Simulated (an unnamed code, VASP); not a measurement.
**Cs2AgBiBr6: VASP beside the unnamed code**

The input INCAR:

```
  PREC = Accurate
  ENCUT = 600
  EDIFF = 1E-6
  ISMEAR = 0
  SIGMA = 0.01
  LREAL = Auto
  LASPH = True
  NELM = 80
  ALGO = Normal
  ISIF = 3
  LWAVE = False
  LCHARG = False
  GGA = PS
  IBRION = 2
  NSW = 80
  EDIFFG = -0.005
  LUSENCCL = False
```

Contents of KPOINTS:

```
regular mesh
0
Gamma
  2 2 2
```

The input POSCAR:

```
Cs2AgBiBr6
1.0
   11.2550000000      0.0000000000      0.0000000000
    0.0000000000     11.2550000000      0.0000000000
    0.0000000000      0.0000000000     11.2550000000
Cs Ag Bi Br
8 4 4 24
Direct
    0.2500000000      0.2500000000      0.2500000000
    0.2500000000      0.7500000000      0.7500000000
    0.7500000000      0.2500000000      0.7500000000
    0.7500000000      0.7500000000      0.2500000000
    0.7500000000      0.7500000000      0.7500000000
    0.7500000000      0.2500000000      0.2500000000
    0.2500000000      0.7500000000      0.2500000000
    0.2500000000      0.2500000000      0.7500000000
    0.0000000000      0.0000000000      0.0000000000
    0.0000000000      0.5000000000      0.5000000000
    0.5000000000      0.0000000000      0.5000000000
    0.5000000000      0.5000000000      0.0000000000
    0.5000000000      0.5000000000      0.5000000000
    0.5000000000      0.0000000000      0.0000000000
    0.0000000000      0.5000000000      0.0000000000
    0.0000000000      0.0000000000      0.5000000000
    0.2500000000      0.0000000000      0.0000000000
    0.2500000000      0.5000000000      0.5000000000
    0.7500000000      0.0000000000      0.5000000000
    0.7500000000      0.5000000000      0.0000000000
    0.7500000000      0.0000000000      0.0000000000
    0.7500000000      0.5000000000      0.5000000000
    0.2500000000      0.0000000000      0.5000000000
    0.2500000000      0.5000000000      0.0000000000
    0.0000000000      0.2500000000      0.0000000000
    0.0000000000      0.7500000000      0.5000000000
    0.5000000000      0.2500000000      0.5000000000
    0.5000000000      0.7500000000      0.0000000000
    0.0000000000      0.7500000000      0.0000000000
    0.0000000000      0.2500000000      0.5000000000
    0.5000000000      0.7500000000      0.5000000000
    0.5000000000      0.2500000000      0.0000000000
    0.0000000000      0.0000000000      0.2500000000
    0.0000000000      0.5000000000      0.7500000000
    0.5000000000      0.0000000000      0.7500000000
    0.5000000000      0.5000000000      0.2500000000
    0.0000000000      0.0000000000      0.7500000000
    0.0000000000      0.5000000000      0.2500000000
    0.5000000000      0.0000000000      0.2500000000
    0.5000000000      0.5000000000      0.7500000000
```

Input for the unnamed code:

```yaml
crystal:
  lattice:
    - [11.255, 0.0, 0.0]
    - [0.0, 11.255, 0.0]
    - [0.0, 0.0, 11.255]
  atoms:
    - { symbol: Cs, position: [0.25, 0.25, 0.25] }
    - { symbol: Cs, position: [0.25, 0.75, 0.75] }
    - { symbol: Cs, position: [0.75, 0.25, 0.75] }
    - { symbol: Cs, position: [0.75, 0.75, 0.25] }
    - { symbol: Cs, position: [0.75, 0.75, 0.75] }
    - { symbol: Cs, position: [0.75, 0.25, 0.25] }
    - { symbol: Cs, position: [0.25, 0.75, 0.25] }
    - { symbol: Cs, position: [0.25, 0.25, 0.75] }
    - { symbol: Ag, position: [0.0, 0.0, 0.0] }
    - { symbol: Ag, position: [0.0, 0.5, 0.5] }
    - { symbol: Ag, position: [0.5, 0.0, 0.5] }
    - { symbol: Ag, position: [0.5, 0.5, 0.0] }
    - { symbol: Bi, position: [0.5, 0.5, 0.5] }
    - { symbol: Bi, position: [0.5, 0.0, 0.0] }
    - { symbol: Bi, position: [0.0, 0.5, 0.0] }
    - { symbol: Bi, position: [0.0, 0.0, 0.5] }
    - { symbol: Br, position: [0.25, 0.0, 0.0] }
    - { symbol: Br, position: [0.25, 0.5, 0.5] }
    - { symbol: Br, position: [0.75, 0.0, 0.5] }
    - { symbol: Br, position: [0.75, 0.5, 0.0] }
    - { symbol: Br, position: [0.75, 0.0, 0.0] }
    - { symbol: Br, position: [0.75, 0.5, 0.5] }
    - { symbol: Br, position: [0.25, 0.0, 0.5] }
    - { symbol: Br, position: [0.25, 0.5, 0.0] }
    - { symbol: Br, position: [0.0, 0.25, 0.0] }
    - { symbol: Br, position: [0.0, 0.75, 0.5] }
    - { symbol: Br, position: [0.5, 0.25, 0.5] }
    - { symbol: Br, position: [0.5, 0.75, 0.0] }
    - { symbol: Br, position: [0.0, 0.75, 0.0] }
    - { symbol: Br, position: [0.0, 0.25, 0.5] }
    - { symbol: Br, position: [0.5, 0.75, 0.5] }
    - { symbol: Br, position: [0.5, 0.25, 0.0] }
    - { symbol: Br, position: [0.0, 0.0, 0.25] }
    - { symbol: Br, position: [0.0, 0.5, 0.75] }
    - { symbol: Br, position: [0.5, 0.0, 0.75] }
    - { symbol: Br, position: [0.5, 0.5, 0.25] }
    - { symbol: Br, position: [0.0, 0.0, 0.75] }
    - { symbol: Br, position: [0.0, 0.5, 0.25] }
    - { symbol: Br, position: [0.5, 0.0, 0.25] }
    - { symbol: Br, position: [0.5, 0.5, 0.75] }
scf:
  occupations: { method: fixed }
output:
  forces: true
  stress: true
  eigenvalues: true
  write_density: true
  write_potential: true
  elf: true
  volumetric_format: npy
hamiltonian:
  xc: pbesol
relax:
  f_tol: 0.005
  max_steps: 60
  cell: { stress_tol: 0.03 }
kpoints:
  mp_grid: { grid: [2, 2, 2] }
```

Alike in both runs: task relaxation of cell and atoms; functional PBEsol; k mesh 2 × 2 × 2; no spin polarisation.

|  | VASP | unnamed code |
| --- | --- | --- |
| version | VASP 6.6.1 | unnamed code |
| potentials or method | VASP PAW PBE potentials, release 64 (Cs_sv, Ag, Bi_d, Br) | scalar-relativistic, plane waves, PAW |
| plane-wave cutoff (eV) | 600 | 420 |
| occupations | gaussian, width 0.01 eV | fixed |
| valence electrons in the cell | 344 | 376 |

The unnamed code gave:

- gap on the k mesh at the Fermi level, each at its own relaxed structure (eV): 1.10
- relaxed volume (Å³/atom): 35.02
- relaxed length of the cell vector where the two differ most in proportion (Å): 11.189

Task: Estimate VASP's values.

Result: gap on the k mesh at the Fermi level, each at its own relaxed structure (eV): 1.10; relaxed volume (Å³/atom): 35.01; relaxed length of the cell vector where the two differ most in proportion (Å): 11.188.

VASP's potentials were made for PBE, not for PBEsol. VASP's potentials hold 344 valence electrons a cell and the unnamed code's 376, so a difference there can come from the potentials and not from the codes.

Neither program's run includes spin-orbit coupling.

Time and hardware:

|  | VASP | unnamed code |
| --- | --- | --- |
| wall time | not given | 66 s |
| run on | 1 MPI rank | 8 threads |
| processor | AMD EPYC 7R13 (Zen 3) | Intel Xeon Platinum 8488C (Sapphire Rapids) |
| GPUs | 1 NVIDIA H100 GPU | none |
| launch command | `mpirun -np 1 vasp_std > vasp.out` | `dft run input.yaml --threads 8 --pin off --max-ram 40960MiB --backend cpu --events-out ev --progress --plain --runs-dir out` |

Each time is that of a single run on a shared host, so it is rough. The unnamed code's time covers its whole relaxation, of 5 steps. The unnamed code was a development build. These times show the scale of the cost.
